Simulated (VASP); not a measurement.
# Ti6Ge (Fm-3m) in VASP: notebook, part 2 of 2

VASP 6.6.1. Earlier steps stand in the parts before.

## 3. Single point, PBE

File INCAR:

```
PREC = Accurate
ENCUT = 500
EDIFF = 1E-6
ISMEAR = 0
SIGMA = 0.2
LREAL = F
LASPH = T
NELM = 120
ALGO = Normal
ISIF = 2
LWAVE = F
LCHARG = F
GGA = PE
NBANDS = 52
GGA_COMPAT = F
```

File KPOINTS:

```
regular mesh
0
Gamma
  6 6 6
```

File POSCAR:

```
Ti6Ge
1.0
    0.0000000000      3.9645584826      3.9645584826
    3.9645584826      0.0000000000      3.9645584826
    3.9645584826      3.9645584826      0.0000000000
Ti Ge
6 1
Direct
    0.5000000000      0.0000000000      1.0000000000
    0.0000000000      0.5000000000      0.5000000000
    0.0000000000      0.5000000000      1.0000000000
    0.5000000000      1.0000000000      0.5000000000
    0.0000000000      1.0000000000      0.5000000000
    0.5000000000      0.5000000000      1.0000000000
    0.0000000000      1.0000000000      0.0000000000
```

Potentials or basis: VASP PAW PBE potentials, release 64 (Ti_sv, Ge_d).

On the command line:

```bash
$ cat potpaw_PBE.64/Ti_sv/POTCAR potpaw_PBE.64/Ge_d/POTCAR > POTCAR
$ mpirun -np 1 vasp_std > vasp.out
```

OUTCAR:

```text
PREC = Accurate
   ENCUT = 500
   EDIFF = 1E-6
   ISMEAR = 0
   LREAL = F
   LASPH = T
   NELM = 120
   ISIF = 2
   GGA = PE

 ion  position               nearest neighbor table
   1  0.500  0.000  0.000-   4 2.80   6 2.80   7 2.80   4 2.80   5 2.80   3 2.80   6 2.80   3 2.80
                             5 2.80   7 2.80
   2  0.000  0.500  0.500-   3 2.80   5 2.80   3 2.80   6 2.80   7 2.80   4 2.80   5 2.80   7 2.80
                             4 2.80   6 2.80
   3  0.000  0.500  0.000-   2 2.80   6 2.80   7 2.80   2 2.80   5 2.80   1 2.80   5 2.80   7 2.80
                             1 2.80   6 2.80
   4  0.500  0.000  0.500-   1 2.80   5 2.80   1 2.80   6 2.80   7 2.80   2 2.80   6 2.80   2 2.80
                             5 2.80   7 2.80
   5  0.000  0.000  0.500-   2 2.80   4 2.80   7 2.80   1 2.80   3 2.80   7 2.80   2 2.80   3 2.80
                             1 2.80   4 2.80
   6  0.500  0.500  0.000-   1 2.80   3 2.80   2 2.80   4 2.80   1 2.80   4 2.80   7 2.80   2 2.80
                             3 2.80   7 2.80
   7  0.000  0.000  0.000-   1 2.80   3 2.80   5 2.80   2 2.80   4 2.80   5 2.80   2 2.80   3 2.80
                             6 2.80   1 2.80   4 2.80   6 2.80

  LATTYP: Found a face centered cubic cell.
 ALAT       =     7.9291169652

  Lattice vectors:

 A1 = (   0.0000000000,   3.9645584826,   3.9645584826)
 A2 = (   3.9645584826,   0.0000000000,   3.9645584826)
 A3 = (   3.9645584826,   3.9645584826,   0.0000000000)

Analysis of symmetry for initial positions (statically):
=====================================================================
 Subroutine PRICEL returns:
 Original cell was already a primitive cell.

 Routine SETGRP: Setting up the symmetry group for a
 face centered cubic supercell.

 Subroutine GETGRP returns: Found 48 space group operations
 (whereof 48 operations were pure point group operations)
 out of a pool of 48 trial point group operations.

The static configuration has the point symmetry O_h .

Analysis of symmetry for dynamics (positions and initial velocities):
=====================================================================
 Subroutine PRICEL returns:
 Original cell was already a primitive cell.

 Routine SETGRP: Setting up the symmetry group for a
 face centered cubic supercell.

 Subroutine GETGRP returns: Found 48 space group operations
 (whereof 48 operations were pure point group operations)
 out of a pool of 48 trial point group operations.

The dynamic configuration has the point symmetry O_h .

 Subroutine INISYM returns: Found 48 space group operations
 (whereof 48 operations are pure point group operations),
 and found     1 'primitive' translations

----------------------------------------------------------------------------------------

                                     Primitive cell

  volume of cell :     124.6277

  direct lattice vectors                    reciprocal lattice vectors
     0.000000000  3.964558483  3.964558483    -0.126117448  0.126117448  0.126117448
     3.964558483  0.000000000  3.964558483     0.126117448 -0.126117448  0.126117448
     3.964558483  3.964558483  0.000000000     0.126117448  0.126117448 -0.126117448

  length of vectors
     5.606732375  5.606732375  5.606732375     0.218441828  0.218441828  0.218441828

  position of ions in fractional coordinates (direct lattice)
[... 40 lines left out ...]
 ===========================================

 Found     16 irreducible k-points:

 Following reciprocal coordinates:
            Coordinates               Weight
  0.000000  0.000000  0.000000      1.000000
  0.166667  0.000000  0.000000      8.000000
  0.333333  0.000000  0.000000      8.000000
  0.500000  0.000000  0.000000      4.000000
  0.166667  0.166667  0.000000      6.000000
  0.333333  0.166667  0.000000     24.000000
[... 8 lines left out ...]
 -0.333333  0.333333  0.166667     24.000000
 -0.333333  0.500000  0.166667     12.000000
   k-points           NKPTS =     16   k-points in BZ     NKDIM =     16   number of bands    NBANDS=     52
   number of dos      NEDOS =    301   number of ions     NIONS =      7
   total plane-waves  NPLWV =  74088
   dimension x,y,z NGX =    42 NGY =   42 NGZ =   42
   dimension x,y,z NGXF=    84 NGYF=   84 NGZF=   84
   ions per type =               6   1
   NGX,Y,Z   is equivalent  to a cutoff of  12.45, 12.45, 12.45 a.u.
   NGXF,Y,Z  is equivalent  to a cutoff of  24.91, 24.91, 24.91 a.u.
 SYSTEM =  unknown system
   PREC   = accura    normal or accurate (medium, high low for compatibility)
   ISTART =      0    job   : 0-new  1-cont  2-samecut
   ICHARG =      2    charge: 1-file 2-atom 10-const
   ISPIN  =      1    spin polarized calculation?
   LNONCOLLINEAR =      F non collinear calculations
   LSORBIT =      F    spin-orbit coupling
   LASPH  =      T    aspherical Exc in radial PAW
   ENCUT  =  500.0 eV  36.75 Ry    6.06 a.u.  10.22 10.22 10.22*2*pi/ulx,y,z
   NELM   =    120;   NELMIN=  2; NELMDL= -5     # of ELM steps
   EDIFF  = 0.1E-05   stopping-criterion for ELM
   LREAL  =      F    real-space projection
[... 7 lines left out ...]
   TEBEG  =    0.0;   TEEND  =   0.0 temperature during run
   PSTRESS=    0.0 pullay stress
   NELECT =      86.0000    total number of electrons
   NUPDOWN=      -1.0000    fix difference up-down
   EMIN   =  10.00;   EMAX   =-10.00  energy-range for DOS
   EFERMI =   0.00;   METHOD = LEGACY
   ISMEAR =     0;   SIGMA  =   0.20  broadening in eV -4-tet -1-fermi 0-gaus
   EFERMI_NEDOS =   21; number of points for ismear=-14 and -15
   IALGO  =     38    algorithm
   IMIX   =      4    mixing-type and parameters
     AMIX     =   0.40;   BMIX     =  1.00
     AMIX_MAG =   1.60;   BMIX_MAG =  1.00
  volume/ion in A,a.u.               =      17.80       120.15
  Fermi-wavevector in a.u.,A,eV,Ry     =   1.446670  2.733810 28.475010  2.092854
  Thomas-Fermi vector in A             =   2.564712
   LORBIT       =      0    0 simple, 1 ext, 2 COOP (PROOUT), +10 PAW based schemes
   GGA     = PE    functional components
   LHFCALC =     F    Hartree Fock is set to
   AEXX    =    0.0000 exact exchange contribution
   IVDW    =     0    specifies the selected vdW correction
   LEPSILON=     F    determine dielectric tensor
   LRPA    =     F    only Hartree local field effects (RPA)
 non-spin polarized calculation
 Gauss-broadening in eV      SIGMA  =   0.20
  energy-cutoff  :      500.00
  volume of cell :      124.63
 maximum number of plane-waves:      3179
 NGX is ok and might be reduce to    42

 number of electron      86.0000031 magnetization

 Free energy of the ion-electron system (eV)
  ---------------------------------------------------
  ext. energy  EPLUGINS =         0.00000000
  ---------------------------------------------------
  free energy    TOTEN  =       -51.02747703 eV

  energy without entropy =      -50.84849999  energy(sigma->0) =      -50.93798851

 E-fermi :   7.6219     XC(G=0): -11.2978

 val. band max:        7.6214640054   @ k =   0.5000   0.3333   0.0000
 cond. band min:       7.6228424909   @ k =   0.5000   0.5000   0.0000
 fundamental gap:      0.0013784855
 Fermi energy:         7.6219318163

 k-point     1 :       0.0000    0.0000    0.0000
  band No.  band energies     occupation
      1     -48.9056      2.00000
      2     -48.7801      2.00000
      3     -48.7801      2.00000
      4     -48.7801      2.00000
      5     -48.7197      2.00000
      6     -48.7197      2.00000
[... 869 lines left out ...]
     51       9.2568      0.00000
     52       9.3717      0.00000

------------------------ aborting loop because EDIFF is reached ----------------------------------------

  FORCE on cell =-STRESS in cart. coord.  units (eV):
  Direction    XX          YY          ZZ          XY          YZ          ZX
  --------------------------------------------------------------------------------------
  -------------------------------------------------------------------------------------
  Total       -0.0971777     -0.0971777     -0.0971777      0.0000000      0.0000000     -0.0000000
  in kB       -1.2492882     -1.2492882     -1.2492882      0.0000000      0.0000000     -0.0000000
  external PRESSURE =      -1.2492882 kB  Pullay stress =       0.0000000 kB

 VOLUME and BASIS-vectors are now :
 -----------------------------------------------------------------------------
  energy-cutoff  :      500.00
  volume of cell :      124.63
      direct lattice vectors                 reciprocal lattice vectors
     0.000000000  3.964558483  3.964558483    -0.126117448  0.126117448  0.126117448
     3.964558483  0.000000000  3.964558483     0.126117448 -0.126117448  0.126117448
     3.964558483  3.964558483  0.000000000     0.126117448  0.126117448 -0.126117448

 POSITION                                       TOTAL-FORCE (eV/Angst)
 -----------------------------------------------------------------------------------
      0.00000      1.98228      1.98228        -0.000000      0.000000     -0.000000
      3.96456      1.98228      1.98228        -0.000000      0.000000      0.000000
      1.98228      0.00000      1.98228        -0.000000     -0.000000     -0.000000
      1.98228      3.96456      1.98228         0.000000     -0.000000      0.000000
      1.98228      1.98228      0.00000        -0.000000     -0.000000     -0.000000
      1.98228      1.98228      3.96456         0.000000      0.000000     -0.000000
      0.00000      0.00000      0.00000        -0.000000     -0.000000     -0.000000
 -----------------------------------------------------------------------------------
    total drift:                               -0.000000     -0.000000      0.000000

  FREE ENERGIE OF THE ION-ELECTRON SYSTEM (eV)
  ---------------------------------------------------
  free  energy   TOTEN  =       -51.0274770262 eV

  energy  without entropy=      -50.8484999939  energy(sigma->0) =      -50.93798851
```

Wall time 3.1 min (1 thread of Intel Xeon 8481C, shared host); peak memory 0.29 GiB.

What came out:

| Item | Value |
| --- | --- |
| Free energy | -51.0275 eV |
| Pressure | -0.1 GPa |
| Band gap on the k mesh | zero (bands 43 and 44 overlap by 0.21 eV) |

Levels at points of the mesh, in eV from the Fermi level:
```csv
k point,band 40,band 41,band 42,band 43,band 44,band 45,band 46,band 47
"(0.00, 0.00, 0.00)",-1.42,-1.04,-1.04,-1.04,0.83,0.83,0.83,1.17
"(0.50, 0.00, 0.00)",-0.33,-0.33,-0.17,-0.17,-0.15,0.56,0.57,0.57
"(0.50, 0.50, 0.00)",-0.45,-0.22,0.00,0.06,0.06,0.62,0.62,0.95
```
